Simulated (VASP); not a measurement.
Set up this calculation in VASP 6.6.1, as the native input.

```
Task                   : single point
Functional             : r2SCAN
Potentials or basis    : VASP PAW PBE potentials, release 64 (Ca_sv)
Cutoff                 : 520 eV
k mesh                 : 14 × 14 × 14
Occupations            : gaussian, width 0.1 eV
Spin                   : no spin polarisation
Dipole correction      : no
Further INCAR settings : ALGO = Normal; EDIFF = 1e-06; NBANDS = 11
```

Crystal: Ca.

```
CELL_PARAMETERS angstrom
-2.23382 2.23382 2.23382
2.23382 -2.23382 2.23382
2.23382 2.23382 -2.23382
ATOMIC_POSITIONS crystal
Ca 0.00000 0.00000 0.00000
```

This isn't the form of Ca at room conditions, which is fcc.

The input as run:

POSCAR

```
Ca
1.0
   -2.2338203412      2.2338203412      2.2338203412
    2.2338203412     -2.2338203412      2.2338203412
    2.2338203412      2.2338203412     -2.2338203412
Ca
1
Direct
    0.0000000000      0.0000000000      0.0000000000
```

INCAR.step1

```
SYSTEM = Ca
PREC = Accurate ; ENCUT = 520
ISMEAR = 0 ; SIGMA = 0.1
LREAL = .False. ; LASPH = .True.
NELM = 60 ; NBANDS = 11
GGA = PE ; ALGO = Normal
EDIFF = 1E-4 ; LWAVE = .True.
LCHARG = .False.
```

INCAR.step2

```
SYSTEM = Ca
PREC = Accurate ; ENCUT = 520
EDIFF = 1E-6 ; ISMEAR = 0
SIGMA = 0.1 ; LREAL = .False.
LASPH = .True. ; NELM = 60
ALGO = Normal ; ISIF = 2
LWAVE = .False. ; LCHARG = .True.
METAGGA = R2SCAN ; LMIXTAU = .True.
LELF = .True. ; LVHAR = .True.
NBANDS = 11 ; ISTART = 1
```

KPOINTS

```
regular mesh
0
Gamma
  14 14 14
  0 0 0
```

Potentials or basis: VASP PAW PBE potentials, release 64 (Ca_sv).

Command:

```bash
$ cat potpaw_PBE.64/Ca_sv/POTCAR > POTCAR
$ cp INCAR.step1 INCAR
$ mpirun -np 1 vasp_std > vasp.out
$ cp INCAR.step2 INCAR
$ mpirun -np 1 vasp_std > vasp.out
```

It gave:

The pressure is -0.4 GPa and the band gap on the k mesh is zero (bands 5 and 6 overlap by 0.43 eV).

Caveat: the PAW data sets were made with another functional, which shifts forces and pressure a little.

Run time: 2.6 min on 1 thread of Oxide Virtual Turin-like Processor (shared host), peak memory 0.17 GiB.
